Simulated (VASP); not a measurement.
# InAs in VASP: notebook

InAs is run at these levels: PBE+D3(BJ); tasks: single point.

Everything below comes from runs of VASP 6.6.1. Logs are shortened: lines on timing, memory, paths and dates and some standing lists are left out, and cuts for length are marked.

## (1) The cell of the first run

The cell holds a slab with vacuum, 4 atoms: a = 4.335 Å, b = 4.335 Å, c = 18.839 Å, α = 90.00°, β = 90.00°, γ = 120.00°.

## (2) Single point, PBE+D3(BJ) (layers slid over each other)

Input file INCAR:

```
SYSTEM = InAs
PREC = Accurate
ENCUT = 400
EDIFF = 1E-6
ISMEAR = 0
SIGMA = 0.05
LREAL = .False.
LASPH = .True.
NELM = 120
ALGO = Normal
ISIF = 2
LWAVE = .False.
LCHARG = .False.
LDIPOL = .True.
IDIPOL = 3
DIPOL = 0.5 0.5 0.382
GGA = PE
IVDW = 12
NBANDS = 26
GGA_COMPAT = .False.
NELMDL = -8
```

Input file KPOINTS:

```
regular mesh
0
Gamma
  6 6 1
  0 0 0
```

Input file POSCAR:

```
InAs
1.0
    4.3353545871      0.0000000000      0.0000000000
   -2.1676772936      3.7545272069      0.0000000000
    0.0000000000      0.0000000000     18.8390631830
In As
2 2
Direct
    0.3333333333      0.6666666667      0.2744049182
    0.2222222222      1.4444444444      0.5249232983
    0.6666666667      0.3333333333      0.2388653807
    0.5555555556      1.1111111111      0.4893837609
```

Potentials or basis: VASP PAW PBE potentials, release 64 (In_d, As).

Started as:

```
$ cat potpaw_PBE.64/In_d/POTCAR potpaw_PBE.64/As/POTCAR > POTCAR
$ mpirun -np 1 vasp_std > vasp.out
```

OUTCAR:

```text
SYSTEM = InAs
   PREC = Accurate
   ENCUT = 400
   EDIFF = 1E-6
   ISMEAR = 0
   LREAL = .False.
   LASPH = .True.
   NELM = 120
   ISIF = 2
   GGA = PE
   IVDW = 12
   NELMDL = -8
 IVDW          = 12

 ion  position               nearest neighbor table
   1  0.333  0.667  0.274-   3 2.59   3 2.59   3 2.59
   2  0.222  0.444  0.525-   4 2.59   4 2.59   4 2.59
   3  0.667  0.333  0.239-   1 2.59   1 2.59   1 2.59
   4  0.556  0.111  0.489-   2 2.59   2 2.59   2 2.59

  LATTYP: Found a hexagonal cell.
 ALAT       =     4.3353545871
 C/A-ratio  =     4.3454492140

  Lattice vectors:

 A1 = (   4.3353545871,   0.0000000000,   0.0000000000)
 A2 = (  -2.1676772936,   3.7545272069,   0.0000000000)
 A3 = (   0.0000000000,   0.0000000000,  18.8390631830)

Analysis of symmetry for initial positions (statically):
=====================================================================
 Subroutine PRICEL returns:
 Original cell was already a primitive cell.

 Routine SETGRP: Setting up the symmetry group for a
 hexagonal supercell.

 Subroutine GETGRP returns: Found  2 space group operations
 (whereof  2 operations were pure point group operations)
 out of a pool of 24 trial point group operations.

The static configuration has the point symmetry C_1h.

Analysis of symmetry for dynamics (positions and initial velocities):
=====================================================================
 Subroutine PRICEL returns:
 Original cell was already a primitive cell.

 Routine SETGRP: Setting up the symmetry group for a
 hexagonal supercell.

 Subroutine GETGRP returns: Found  2 space group operations
 (whereof  2 operations were pure point group operations)
 out of a pool of 24 trial point group operations.

The dynamic configuration has the point symmetry C_1h.

 Subroutine INISYM returns: Found  2 space group operations
 (whereof  2 operations are pure point group operations),
 and found     1 'primitive' translations

----------------------------------------------------------------------------------------

                                     Primitive cell

  volume of cell :     306.6473

  direct lattice vectors                    reciprocal lattice vectors
     4.335354587  0.000000000  0.000000000     0.230661640  0.133172560  0.000000000
    -2.167677294  3.754527207  0.000000000     0.000000000  0.266345120  0.000000000
     0.000000000  0.000000000 18.839063183     0.000000000  0.000000000  0.053081196

  length of vectors
     4.335354587  4.335354587 18.839063183     0.266345120  0.266345120  0.053081196

  position of ions in fractional coordinates (direct lattice)
     0.333333333  0.666666667  0.274404918
     0.222222222  0.444444444  0.524923298
     0.666666667  0.333333333  0.238865381
     0.555555556  0.111111111  0.489383761

  ion indices of the primitive-cell ions
   primitive index   ion index
                 1           1
                 2           2
                 3           3
                 4           4

----------------------------------------------------------------------------------------

 KPOINTS: regular mesh

Automatic generation of k-mesh.
 Grid dimensions read from file:
 generate k-points for:    6    6    1

 Generating k-lattice:

  Cartesian coordinates                     Fractional coordinates (reciprocal lattice)
     0.038443607  0.022195427  0.000000000     0.166666667  0.000000000  0.000000000
     0.000000000  0.044390853  0.000000000     0.000000000  0.166666667  0.000000000
     0.000000000  0.000000000  0.053081196     0.000000000  0.000000000  1.000000000

  Length of vectors
     0.044390853  0.044390853  0.053081196

  Shift w.r.t. Gamma in fractional coordinates (k-lattice)
     0.000000000  0.000000000  0.000000000

 Subroutine IBZKPT returns following result:
 ===========================================

 Found     13 irreducible k-points:

 Following reciprocal coordinates:
            Coordinates               Weight
  0.000000  0.000000  0.000000      1.000000
  0.166667  0.000000  0.000000      4.000000
  0.000000  0.166667  0.000000      2.000000
  0.333333  0.000000  0.000000      4.000000
  0.000000  0.333333  0.000000      2.000000
  0.500000  0.000000  0.000000      2.000000
  0.000000  0.500000  0.000000      1.000000
  0.166667  0.166667  0.000000      4.000000
 -0.333333  0.166667  0.000000      2.000000
  0.333333  0.166667  0.000000      4.000000
 -0.166667  0.500000  0.000000      4.000000
  0.500000  0.333333  0.000000      4.000000
  0.333333  0.333333  0.000000      2.000000
   k-points           NKPTS =     13   k-points in BZ     NKDIM =     13   number of bands    NBANDS=     26
   number of dos      NEDOS =    301   number of ions     NIONS =      4
   total plane-waves  NPLWV =  98784
   dimension x,y,z NGX =    28 NGY =   28 NGZ =  126
   dimension x,y,z NGXF=    56 NGYF=   56 NGZF=  252
   ions per type =               2   2
   NGX,Y,Z   is equivalent  to a cutoff of  10.74, 10.74, 11.12 a.u.
   NGXF,Y,Z  is equivalent  to a cutoff of  21.47, 21.47, 22.24 a.u.
 SYSTEM =  InAs
   PREC   = accura    normal or accurate (medium, high low for compatibility)
   ISTART =      0    job   : 0-new  1-cont  2-samecut
   ICHARG =      2    charge: 1-file 2-atom 10-const
   ISPIN  =      1    spin polarized calculation?
   LNONCOLLINEAR =      F non collinear calculations
   LSORBIT =      F    spin-orbit coupling
   LASPH  =      T    aspherical Exc in radial PAW
   ENCUT  =  400.0 eV  29.40 Ry    5.42 a.u.   7.07  7.07 30.72*2*pi/ulx,y,z
   NELM   =    120;   NELMIN=  2; NELMDL= -8     # of ELM steps
   EDIFF  = 0.1E-05   stopping-criterion for ELM
   LREAL  =      F    real-space projection
[... 7 lines left out ...]
   TEBEG  =    0.0;   TEEND  =   0.0 temperature during run
   PSTRESS=    0.0 pullay stress
   NELECT =      36.0000    total number of electrons
   NUPDOWN=      -1.0000    fix difference up-down
   EMIN   =  10.00;   EMAX   =-10.00  energy-range for DOS
   EFERMI =   0.00;   METHOD = LEGACY
   ISMEAR =     0;   SIGMA  =   0.05  broadening in eV -4-tet -1-fermi 0-gaus
   EFERMI_NEDOS =   21; number of points for ismear=-14 and -15
   IALGO  =     38    algorithm
   IMIX   =      4    mixing-type and parameters
     AMIX     =   0.40;   BMIX     =  1.00
     AMIX_MAG =   1.60;   BMIX_MAG =  1.00
  volume/ion in A,a.u.               =      76.66       517.34
  Fermi-wavevector in a.u.,A,eV,Ry     =   0.801609  1.514821  8.742791  0.642577
  Thomas-Fermi vector in A             =   1.909129
   LORBIT       =      0    0 simple, 1 ext, 2 COOP (PROOUT), +10 PAW based schemes
   GGA     = PE    functional components
   LHFCALC =     F    Hartree Fock is set to
   AEXX    =    0.0000 exact exchange contribution
   IVDW    =    12    specifies the selected vdW correction
   LEPSILON=     F    determine dielectric tensor
   LRPA    =     F    only Hartree local field effects (RPA)
 non-spin polarized calculation
 Gauss-broadening in eV      SIGMA  =   0.05
  energy-cutoff  :      400.00
  volume of cell :      306.65
 maximum number of plane-waves:      5613
   NGX = 15   NGY = 15   NGZ = 61

 number of electron      35.9999998 magnetization

 dipolmoment           0.000000      0.000000     -0.153864 electrons x Angstroem

 Free energy of the ion-electron system (eV)
  ---------------------------------------------------
  ext. energy  EPLUGINS =         0.00000000
  ---------------------------------------------------
  free energy    TOTEN  =       -13.82129648 eV

  energy without entropy =      -13.82022813  energy(sigma->0) =      -13.82076230

 E-fermi :  -1.2992     XC(G=0):  -4.2030

 val. band max:       -1.3594206282   @ k =   0.3333   0.3333   0.0000
 cond. band min:      -1.2617828685   @ k =   0.0000   0.0000   0.0000
 fundamental gap:      0.0976377597
 Fermi energy:        -1.2992173002

 k-point     1 :       0.0000    0.0000    0.0000
  band No.  band energies     occupation
      1     -16.2183      2.00000
      2     -16.1051      2.00000
      3     -16.1038      2.00000
      4     -16.0202      2.00000
      5     -16.0176      2.00000
      6     -15.4572      2.00000
[... 18 lines left out ...]
     25       2.9702      0.00000
     26       3.6290      0.00000

 k-point     2 :       0.1667    0.0000    0.0000
  band No.  band energies     occupation
      1     -16.2141      2.00000
      2     -16.1135      2.00000
      3     -16.0999      2.00000
      4     -16.0238      2.00000
      5     -16.0097      2.00000
      6     -15.4530      2.00000
[... 18 lines left out ...]
     25       3.4810      0.00000
     26       3.6373      0.00000

 k-point     3 :       0.0000    0.1667    0.0000
  band No.  band energies     occupation
      1     -16.2146      2.00000
      2     -16.1139      2.00000
      3     -16.0992      2.00000
      4     -16.0218      2.00000
      5     -16.0115      2.00000
      6     -15.4532      2.00000
[... 18 lines left out ...]
     25       3.4427      0.00000
     26       3.6240      0.00000

 k-point     4 :       0.3333    0.0000    0.0000
  band No.  band energies     occupation
      1     -16.2177      2.00000
      2     -16.1208      2.00000
      3     -16.0938      2.00000
      4     -16.0314      2.00000
      5     -15.9888      2.00000
      6     -15.4566      2.00000
[... 18 lines left out ...]
     25       4.4115      0.00000
     26       4.9598      0.00000
[... 177 lines left out ...]
      1     -16.2188      2.00000
      2     -16.1205      2.00000
      3     -16.0948      2.00000
      4     -16.0303      2.00000
      5     -15.9844      2.00000
      6     -15.4564      2.00000
[... 18 lines left out ...]
     25       4.5565      0.00000
     26       4.7629      0.00000

 k-point    12 :       0.5000    0.3333    0.0000
  band No.  band energies     occupation
      1     -16.2172      2.00000
      2     -16.1211      2.00000
      3     -16.0952      2.00000
      4     -16.0320      2.00000
      5     -15.9834      2.00000
      6     -15.4560      2.00000
[... 18 lines left out ...]
     25       4.6798      0.00000
     26       4.7039      0.00000

 k-point    13 :       0.3333    0.3333    0.0000
  band No.  band energies     occupation
      1     -16.2135      2.00000
      2     -16.1213      2.00000
      3     -16.0974      2.00000
      4     -16.0293      2.00000
      5     -15.9861      2.00000
      6     -15.4517      2.00000
[... 18 lines left out ...]
     25       4.3748      0.00000
     26       5.0702      0.00000

------------------------ aborting loop because EDIFF is reached ----------------------------------------

 vacuum level on the upper side and lower side of the slab       (xc-potential included)        -0.838         0.813

 Edisp (eV)   -0.69824

 E8    (eV) :    -0.3314

  FORCE on cell =-STRESS in cart. coord.  units (eV):
  Direction    XX          YY          ZZ          XY          YZ          ZX
  --------------------------------------------------------------------------------------
  -------------------------------------------------------------------------------------
  Total      -0.01554    -0.04943    -0.44903     0.00000    -0.19998     0.00000
  in kB      -0.08122    -0.25827    -2.34608     0.00000    -1.04488     0.00000
  external pressure =       -0.90 kB  Pullay stress =        0.00 kB

 VOLUME and BASIS-vectors are now :
 -----------------------------------------------------------------------------
  energy-cutoff  :      400.00
  volume of cell :      306.65
      direct lattice vectors                 reciprocal lattice vectors
     4.335354587  0.000000000  0.000000000     0.230661640  0.133172560  0.000000000
    -2.167677294  3.754527207  0.000000000     0.000000000  0.266345120  0.000000000
     0.000000000  0.000000000 18.839063183     0.000000000  0.000000000  0.053081196

 POSITION                                       TOTAL-FORCE (eV/Angst)
 -----------------------------------------------------------------------------------
     -0.00000      2.50302      5.16953        -0.000000      0.012154      0.117055
     -0.00000      1.66868      9.88906        -0.000000      0.016996     -0.003221
      2.16768      1.25151      4.50000        -0.000000      0.034230     -0.015438
      2.16768      0.41717      9.21953         0.000000     -0.063379     -0.098395
 -----------------------------------------------------------------------------------
    total drift:                                0.000001      0.000089     -0.002000

  FREE ENERGIE OF THE ION-ELECTRON SYSTEM (eV)
  ---------------------------------------------------
  free  energy   TOTEN  =       -14.5195392934 eV

  energy  without entropy=      -14.5184709429  energy(sigma->0) =      -14.51900512

 vacuum level on the upper side and lower side of the slab         2.381         4.092
```

Wall time 3.3 min (1 thread of Intel Xeon 8481C, shared host); peak memory 0.33 GiB.

Results:

| Property | Result |
| --- | --- |
| Free energy | -14.5195 eV |
| Largest force | 0.118 eV/Å |
| Band gap on the k mesh | 0.10 eV (least direct gap 0.10 eV) |
| Dispersion energy per atom | -0.175 eV |

Forces on the atoms (eV/Å):
```
In   0.000  0.012  0.117
In   0.000  0.017 -0.003
As   0.000  0.034 -0.015
As   0.000 -0.063 -0.098
```

Caveat: the cell differs from its parent crystal (layers slid over each other); semilocal functionals underestimate gaps, and a narrow one can read as zero; spin-orbit coupling is left out, which moves the levels of the heavy elements.

## (3) Single point, PBE+D3(BJ) (layers slid over each other)

Input file INCAR:

```
PREC = Accurate ; ENCUT = 400
EDIFF = 1E-6 ; ISMEAR = 0
SIGMA = 0.05 ; LREAL = False
LASPH = True ; NELM = 120
ALGO = Normal ; ISIF = 2
LWAVE = False ; LCHARG = False
LDIPOL = True ; IDIPOL = 3
DIPOL = 0.5 0.5 0.382 ; GGA = PE
IVDW = 12 ; NBANDS = 26
GGA_COMPAT = False ; NELMDL = -8
```

Input file KPOINTS:

```
Automatic mesh
0
Gamma
  6 6 1
```

Input file POSCAR:

```
InAs
1.0
    4.3353545871      0.0000000000      0.0000000000
   -2.1676772936      3.7545272069      0.0000000000
    0.0000000000      0.0000000000     18.8390631830
In As
2 2
Direct
    0.3333333333      0.6666666667      0.2744049182
    0.2222222222      1.1111111111      0.5249232983
    0.6666666667      0.3333333333      0.2388653807
    0.5555555556      0.7777777778      0.4893837609
```

Potentials or basis: VASP PAW PBE potentials, release 64 (In_d, As).

Started as:

```
$ cat potpaw_PBE.64/In_d/POTCAR potpaw_PBE.64/As/POTCAR > POTCAR
$ mpirun -np 1 vasp_std > vasp.out
```

Wall time 98 s (1 thread of Intel Xeon 8481C, shared host); peak memory 0.34 GiB.

The run converged. Its results:

```
Free energy                : -14.5662 eV
Largest force              : 0.213 eV/Å
Band gap on the k mesh     : 0.07 eV
Dispersion energy per atom : -0.174 eV
```

Forces in eV/Å, atoms in the order of the input:
```
In   0.017  0.010  0.213
In   0.017  0.010 -0.066
As   0.011  0.006 -0.019
As  -0.045 -0.026 -0.127
```

Levels at points of the mesh, in eV from the valence-band top:
| k point | band 15 | band 16 | band 17 | band 18 | band 19 | band 20 | band 21 | band 22 |
| --- | --- | --- | --- | --- | --- | --- | --- | --- |
| (0.00, 0.00, 0.00) | -0.84 | -0.84 | 0.00 | 0.00 | 0.07 | 0.85 | 2.31 | 3.87 |
| (0.50, 0.00, 0.00) | -2.08 | -1.45 | -1.24 | -0.40 | 0.85 | 1.67 | 1.96 | 2.78 |
| (0.00, 0.50, 0.00) | -2.08 | -1.39 | -1.23 | -0.49 | 0.82 | 1.76 | 1.94 | 2.83 |

Caveat: the cell differs from its parent crystal (layers slid over each other); semilocal functionals underestimate gaps, and a narrow one can read as zero; spin-orbit coupling is left out, which moves the levels of the heavy elements.
